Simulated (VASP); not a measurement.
# TiGe4Pd2 (P6/mmm) in VASP: single point with PBE

Aim: the single point of TiGe4Pd2 with PBE.

Everything below comes from runs of VASP 6.6.1. Logs are shortened: lines on timing, memory, paths and dates and some standing lists are left out, and cuts for length are marked.

**1. The cell of the first run**

The structure is hexagonal, space group P6/mmm (No. 191). Conventional cell: a = 4.571 Å, b = 4.571 Å, c = 7.669 Å, α = 90.00°, β = 90.00°, γ = 120.00°. Within 3.3 Å of Ti (site symmetry 6/mmm) lie 2 Pd at 2.47 Å and 12 Ge at 3.18 Å. Ge (site symmetry 3m) has 4 Ge at 2.64 to 3.54 Å and 3 Pd at 2.73 Å and 3 Ti at 3.18 Å within 3.6 Å. Pd (site symmetry 6mm) has 1 Ti at 2.47 Å and 1 Pd at 2.73 Å and 6 Ge at 2.73 Å within 3.3 Å.

The cell was generated, and may not be a known phase.

**2. Single point, PBE**

File INCAR:

```
SYSTEM = TiGe4Pd2
  ALGO = Normal
  EDIFF = 1E-6
  ENCUT = 500
  GGA = PE
  GGA_COMPAT = .FALSE.
  ISIF = 2
  ISMEAR = 0
  LASPH = .TRUE.
  LCHARG = .FALSE.
  LREAL = .FALSE.
  LWAVE = .FALSE.
  NBANDS = 53
  NELM = 120
  PREC = Accurate
  SIGMA = 0.2
```

File KPOINTS:

```
k-points
0
G
  4 4 3
  0 0 0
```

File POSCAR:

```
TiGe4Pd2
1.0
    4.5706545683      0.0000000000      0.0000000000
   -2.2853272842      3.9583029681      0.0000000000
    0.0000000000      0.0000000000      7.6689900288
Ti Ge Pd
1 4 2
Direct
    0.0000000000      0.0000000000      0.0000000000
    0.3333333333      0.6666666667      0.2309895377
    0.3333333333      0.6666666667      0.7690104623
    0.6666666667      0.3333333333      0.7690104623
    0.6666666667      0.3333333333      0.2309895377
    0.0000000000      0.0000000000      0.6779486963
    0.0000000000      0.0000000000      0.3220513037
```

Potentials or basis: VASP PAW PBE potentials, release 64 (Ti_sv, Ge_d, Pd).

Launch:

```console
$ cat potpaw_PBE.64/Ti_sv/POTCAR potpaw_PBE.64/Ge_d/POTCAR potpaw_PBE.64/Pd/POTCAR > POTCAR
$ mpirun -np 1 vasp_std > vasp.out
```

OUTCAR:

```text
SYSTEM = TiGe4Pd2
   EDIFF = 1E-6
   ENCUT = 500
   GGA = PE
   ISIF = 2
   ISMEAR = 0
   LASPH = .TRUE.
   LREAL = .FALSE.
   NELM = 120
   PREC = Accurate

 ion  position               nearest neighbor table
   1  0.000  0.000  0.000-   6 2.47   7 2.47
   2  0.333  0.667  0.231-   5 2.64   5 2.64   5 2.64   7 2.73   7 2.73   7 2.73
   3  0.333  0.667  0.769-   4 2.64   4 2.64   4 2.64   6 2.73   6 2.73   6 2.73
   4  0.667  0.333  0.769-   3 2.64   3 2.64   3 2.64   6 2.73   6 2.73   6 2.73
   5  0.667  0.333  0.231-   2 2.64   2 2.64   2 2.64   7 2.73   7 2.73   7 2.73
   6  0.000  0.000  0.678-   1 2.47   7 2.73   4 2.73   3 2.73   4 2.73   3 2.73   4 2.73   3 2.73

   7  0.000  0.000  0.322-   1 2.47   6 2.73   5 2.73   2 2.73   5 2.73   2 2.73   5 2.73   2 2.73

  LATTYP: Found a hexagonal cell.
 ALAT       =     4.5706545683
 C/A-ratio  =     1.6778756553

  Lattice vectors:

 A1 = (   4.5706545683,   0.0000000000,   0.0000000000)
 A2 = (  -2.2853272842,   3.9583029681,   0.0000000000)
 A3 = (   0.0000000000,   0.0000000000,   7.6689900288)

Analysis of symmetry for initial positions (statically):
=====================================================================
 Subroutine PRICEL returns:
 Original cell was already a primitive cell.

 Routine SETGRP: Setting up the symmetry group for a
 hexagonal supercell.

 Subroutine GETGRP returns: Found 24 space group operations
 (whereof 24 operations were pure point group operations)
 out of a pool of 24 trial point group operations.

The static configuration has the point symmetry D_6h.

Analysis of symmetry for dynamics (positions and initial velocities):
=====================================================================
 Subroutine PRICEL returns:
 Original cell was already a primitive cell.

 Routine SETGRP: Setting up the symmetry group for a
 hexagonal supercell.

 Subroutine GETGRP returns: Found 24 space group operations
 (whereof 24 operations were pure point group operations)
 out of a pool of 24 trial point group operations.

The dynamic configuration has the point symmetry D_6h.

 Subroutine INISYM returns: Found 24 space group operations
 (whereof 24 operations are pure point group operations),
 and found     1 'primitive' translations

----------------------------------------------------------------------------------------

                                     Primitive cell

  volume of cell :     138.7476

  direct lattice vectors                    reciprocal lattice vectors
     4.570654568  0.000000000  0.000000000     0.218787044  0.126316758  0.000000000
    -2.285327284  3.958302968  0.000000000     0.000000000  0.252633517  0.000000000
     0.000000000  0.000000000  7.668990029     0.000000000  0.000000000  0.130395267

  length of vectors
     4.570654568  4.570654568  7.668990029     0.252633517  0.252633517  0.130395267

  position of ions in fractional coordinates (direct lattice)
     0.000000000  0.000000000  0.000000000
     0.333333333  0.666666667  0.230989538
     0.333333333  0.666666667  0.769010462
     0.666666667  0.333333333  0.769010462
     0.666666667  0.333333333  0.230989538
     0.000000000  0.000000000  0.677948696
     0.000000000  0.000000000  0.322051304

  ion indices of the primitive-cell ions
   primitive index   ion index
                 1           1
                 2           2
                 3           3
                 4           4
                 5           5
                 6           6
                 7           7

----------------------------------------------------------------------------------------

 KPOINTS: k-points

Automatic generation of k-mesh.
 Grid dimensions read from file:
 generate k-points for:    4    4    3

 Generating k-lattice:

  Cartesian coordinates                     Fractional coordinates (reciprocal lattice)
     0.054696761  0.031579190  0.000000000     0.250000000  0.000000000  0.000000000
     0.000000000  0.063158379  0.000000000     0.000000000  0.250000000  0.000000000
     0.000000000  0.000000000  0.043465089     0.000000000  0.000000000  0.333333333

  Length of vectors
     0.063158379  0.063158379  0.043465089

  Shift w.r.t. Gamma in fractional coordinates (k-lattice)
     0.000000000  0.000000000  0.000000000

 Subroutine IBZKPT returns following result:
 ===========================================

 Found      8 irreducible k-points:

 Following reciprocal coordinates:
            Coordinates               Weight
  0.000000  0.000000  0.000000      1.000000
  0.250000  0.000000  0.000000      6.000000
  0.500000  0.000000  0.000000      3.000000
  0.250000  0.250000  0.000000      6.000000
  0.000000  0.000000  0.333333      2.000000
  0.250000  0.000000  0.333333     12.000000
  0.500000  0.000000  0.333333      6.000000
  0.250000  0.250000  0.333333     12.000000
   k-points           NKPTS =      8   k-points in BZ     NKDIM =      8   number of bands    NBANDS=     53
   number of dos      NEDOS =    301   number of ions     NIONS =      7
   total plane-waves  NPLWV =  72576
   dimension x,y,z NGX =    36 NGY =   36 NGZ =   56
   dimension x,y,z NGXF=    72 NGYF=   72 NGZF=  112
   ions per type =               1   4   2
   NGX,Y,Z   is equivalent  to a cutoff of  13.09, 13.09, 12.14 a.u.
   NGXF,Y,Z  is equivalent  to a cutoff of  26.19, 26.19, 24.28 a.u.
 SYSTEM =  TiGe4Pd2
   PREC   = accura    normal or accurate (medium, high low for compatibility)
   ISTART =      0    job   : 0-new  1-cont  2-samecut
   ICHARG =      2    charge: 1-file 2-atom 10-const
   ISPIN  =      1    spin polarized calculation?
   LNONCOLLINEAR =      F non collinear calculations
   LSORBIT =      F    spin-orbit coupling
   LASPH  =      T    aspherical Exc in radial PAW
   ENCUT  =  500.0 eV  36.75 Ry    6.06 a.u.   8.33  8.33 13.98*2*pi/ulx,y,z
   NELM   =    120;   NELMIN=  2; NELMDL= -5     # of ELM steps
   EDIFF  = 0.1E-05   stopping-criterion for ELM
   LREAL  =      F    real-space projection
   EDIFFG = 0.1E-04   stopping-criterion for IOM
   NSW    =      0    number of steps for IOM
   IBRION =     -1    ionic relax: 0-MD 1-quasi-New 2-CG
   NFREE  =      0    steps in history (QN), initial steepest desc. (CG)
   ISIF   =      2    stress and relaxation
   ISYM   =      2    0-nonsym 1-usesym 2-fastsym
   POTIM  = 0.5000    time-step for ionic-motion
   TEBEG  =    0.0;   TEEND  =   0.0 temperature during run
   PSTRESS=    0.0 pullay stress
   NELECT =      88.0000    total number of electrons
   NUPDOWN=      -1.0000    fix difference up-down
   EMIN   =  10.00;   EMAX   =-10.00  energy-range for DOS
   EFERMI =   0.00;   METHOD = LEGACY
   ISMEAR =     0;   SIGMA  =   0.20  broadening in eV -4-tet -1-fermi 0-gaus
   EFERMI_NEDOS =   21; number of points for ismear=-14 and -15
   IALGO  =     38    algorithm
   IMIX   =      4    mixing-type and parameters
     AMIX     =   0.40;   BMIX     =  1.00
     AMIX_MAG =   1.60;   BMIX_MAG =  1.00
  volume/ion in A,a.u.               =      19.82       133.76
  Fermi-wavevector in a.u.,A,eV,Ry     =   1.406567  2.658027 26.918196  1.978432
  Thomas-Fermi vector in A             =   2.528915
   LORBIT       =      0    0 simple, 1 ext, 2 COOP (PROOUT), +10 PAW based schemes
   GGA     = PE    functional components
   LHFCALC =     F    Hartree Fock is set to
   AEXX    =    0.0000 exact exchange contribution
   IVDW    =     0    specifies the selected vdW correction
   LEPSILON=     F    determine dielectric tensor
   LRPA    =     F    only Hartree local field effects (RPA)
 non-spin polarized calculation
 Gauss-broadening in eV      SIGMA  =   0.20
  energy-cutoff  :      500.00
  volume of cell :      138.75
 maximum number of plane-waves:      3544
 NGX is ok and might be reduce to    36

 number of electron      88.0000041 magnetization

 Free energy of the ion-electron system (eV)
  ---------------------------------------------------
  ext. energy  EPLUGINS =         0.00000000
  ---------------------------------------------------
  free energy    TOTEN  =       -35.68226151 eV

  energy without entropy =      -35.59310248  energy(sigma->0) =      -35.63768199

 E-fermi :   6.7460     XC(G=0): -10.9245

 val. band max:        6.6369137047   @ k =   0.0000   0.0000   0.0000
 cond. band min:       6.8067197542   @ k =   0.2500   0.0000   0.0000
 fundamental gap:      0.1698060495
 Fermi energy:         6.7459724660

 k-point     1 :       0.0000    0.0000    0.0000
  band No.  band energies     occupation
      1     -51.2416      2.00000
      2     -27.6363      2.00000
      3     -27.4323      2.00000
      4     -27.4323      2.00000
      5     -18.1591      2.00000
      6     -18.1496      2.00000
[... 45 lines left out ...]
     52       8.6672      0.00000
     53       9.1945      0.00000

 k-point     2 :       0.2500    0.0000    0.0000
  band No.  band energies     occupation
      1     -51.2416      2.00000
      2     -27.6360      2.00000
      3     -27.4340      2.00000
      4     -27.4328      2.00000
      5     -18.1812      2.00000
      6     -18.1794      2.00000
[... 45 lines left out ...]
     52       9.3256      0.00000
     53      10.0669      0.00000

 k-point     3 :       0.5000    0.0000    0.0000
  band No.  band energies     occupation
      1     -51.2415      2.00000
      2     -27.6358      2.00000
      3     -27.4356      2.00000
      4     -27.4332      2.00000
      5     -18.2021      2.00000
      6     -18.2005      2.00000
[... 45 lines left out ...]
     52       9.8631      0.00000
     53      10.8972      0.00000
[... 169 lines left out ...]
 k-point     7 :       0.5000    0.0000    0.3333
  band No.  band energies     occupation
      1     -51.2415      2.00000
      2     -27.6360      2.00000
      3     -27.4356      2.00000
      4     -27.4332      2.00000
      5     -18.2020      2.00000
      6     -18.2006      2.00000
[... 45 lines left out ...]
     52      10.2842      0.00000
     53      11.3775      0.00000

 k-point     8 :       0.2500    0.2500    0.3333
  band No.  band energies     occupation
      1     -51.2415      2.00000
      2     -27.6360      2.00000
      3     -27.4350      2.00000
      4     -27.4338      2.00000
      5     -18.2168      2.00000
      6     -18.2162      2.00000
[... 45 lines left out ...]
     52       9.3023      0.00000
     53       9.4172      0.00000

------------------------ aborting loop because EDIFF is reached ----------------------------------------

  FORCE on cell =-STRESS in cart. coord.  units (eV):
  Direction    XX          YY          ZZ          XY          YZ          ZX
  --------------------------------------------------------------------------------------
  -------------------------------------------------------------------------------------
  Total       -0.0173061     -0.0173061      0.0454086      0.0000000     -0.0000000     -0.0000000
  in kB       -0.1998408     -0.1998408      0.5243523      0.0000000     -0.0000000     -0.0000000
  external PRESSURE =       0.0415569 kB  Pullay stress =       0.0000000 kB

 VOLUME and BASIS-vectors are now :
 -----------------------------------------------------------------------------
  energy-cutoff  :      500.00
  volume of cell :      138.75
      direct lattice vectors                 reciprocal lattice vectors
     4.570654568  0.000000000  0.000000000     0.218787044  0.126316758  0.000000000
    -2.285327284  3.958302968  0.000000000     0.000000000  0.252633517  0.000000000
     0.000000000  0.000000000  7.668990029     0.000000000  0.000000000  0.130395267

 POSITION                                       TOTAL-FORCE (eV/Angst)
 -----------------------------------------------------------------------------------
      0.00000      0.00000      0.00000         0.000000      0.000000      0.000000
     -0.00000      2.63887      1.77146         0.000000     -0.000000     -0.000405
     -0.00000      2.63887      5.89753        -0.000000      0.000000      0.000405
      2.28533      1.31943      5.89753        -0.000000      0.000000      0.000405
      2.28533      1.31943      1.77146        -0.000000     -0.000000     -0.000405
      0.00000      0.00000      5.19918         0.000000      0.000000      0.018081
      0.00000      0.00000      2.46981         0.000000      0.000000     -0.018081
 -----------------------------------------------------------------------------------
    total drift:                                0.000000      0.000000      0.000000

  FREE ENERGIE OF THE ION-ELECTRON SYSTEM (eV)
  ---------------------------------------------------
  free  energy   TOTEN  =       -35.6822615065 eV

  energy  without entropy=      -35.5931024826  energy(sigma->0) =      -35.63768199
```

It took 94 s on 1 thread of Intel Xeon (Emerald Rapids), shared host; peak memory 0.28 GiB.

What came out:

| Property | Result |
| --- | --- |
| Free energy | -35.6823 eV |
| Pressure | 0.0 GPa |
| Largest force | 0.018 eV/Å |
| Band gap on the k mesh | zero (bands 44 and 45 overlap by 0.68 eV) |

Forces in eV/Å, atoms in the order of the input:
```
Ti   0.000  0.000  0.000
Ge   0.000  0.000  0.000
Ge   0.000  0.000  0.000
Ge   0.000  0.000  0.000
Ge   0.000  0.000  0.000
Pd   0.000  0.000  0.018
Pd   0.000  0.000 -0.018
```

Levels at points of the mesh, in eV from the Fermi level:
```tsv
k point	band 40	band 41	band 42	band 43	band 44	band 45	band 46	band 47	band 48	band 49
(0.00, 0.00, 0.00)	-1.14	-1.14	-0.11	0.13	0.13	0.35	0.35	0.39	0.47	0.47
(0.50, 0.00, 0.00)	-2.74	-2.22	-1.66	-0.77	-0.75	0.09	0.25	0.38	0.64	0.90
```

Caveat: the k points lie up to 0.40 Å⁻¹ apart, too coarse for converged energies and pressures of a metal.

The gap in the log of VASP goes by the Fermi energy; the results here count the filled bands.